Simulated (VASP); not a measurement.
Input of a VASP 6.6.1 run:

Contents of INCAR:

```
SYSTEM = WSeS
ALGO = Normal ; DIPOL = 0.5 0.5 0.420
EDIFF = 1E-6 ; ENCUT = 400
GGA = PS ; GGA_COMPAT = .FALSE.
IDIPOL = 3 ; ISIF = 2
ISMEAR = 0 ; LASPH = .TRUE.
LCHARG = .FALSE. ; LDIPOL = .TRUE.
LREAL = .FALSE. ; LWAVE = .FALSE.
NBANDS = 20 ; NELM = 120
NELMDL = -8 ; PREC = Accurate
SIGMA = 0.04
```

File KPOINTS:

```
k-points
0
G
  12 12 1
  0 0 0
```

The input POSCAR:

```
WSeS
1.0
    3.1947045898      0.0000000000      0.0000000000
   -1.5973522949      2.7666953324      0.0000000000
    0.0000000000      0.0000000000     21.8000000000
S W Se
1 1 1
Direct
    0.6666666667      0.3333333333      0.3470891740
    0.3333333333      0.6666666667      0.4176598983
    0.6666666667      0.3333333333      0.4961889460
```

Potentials or basis: VASP PAW PBE potentials, release 64 (S, W_sv, Se).

Run with:

```console
$ cat potpaw_PBE.64/S/POTCAR potpaw_PBE.64/W_sv/POTCAR potpaw_PBE.64/Se/POTCAR > POTCAR
$ mpirun -np 1 vasp_std > vasp.out
```

Question: What does it give for the largest force?

Answer: 0.046 eV/Å.

Question: Predict the band gap on the k mesh.

Answer: 1.80 eV (least direct gap 1.89 eV).

Forces on the atoms (eV/Å):
```
S    0.000  0.000 -0.014
W    0.000  0.000 -0.032
Se   0.000  0.000  0.046
```

Caveat: the PAW data sets were made with another functional, which shifts forces and pressure a little; spin-orbit coupling is left out, which moves the levels of the heavy elements.

Run time: the PBEsol single point behind this (3 atoms in its input) needed 2.4 min on one MPI rank of Intel Xeon 8481C. The host was shared with other jobs, which can slow a run.
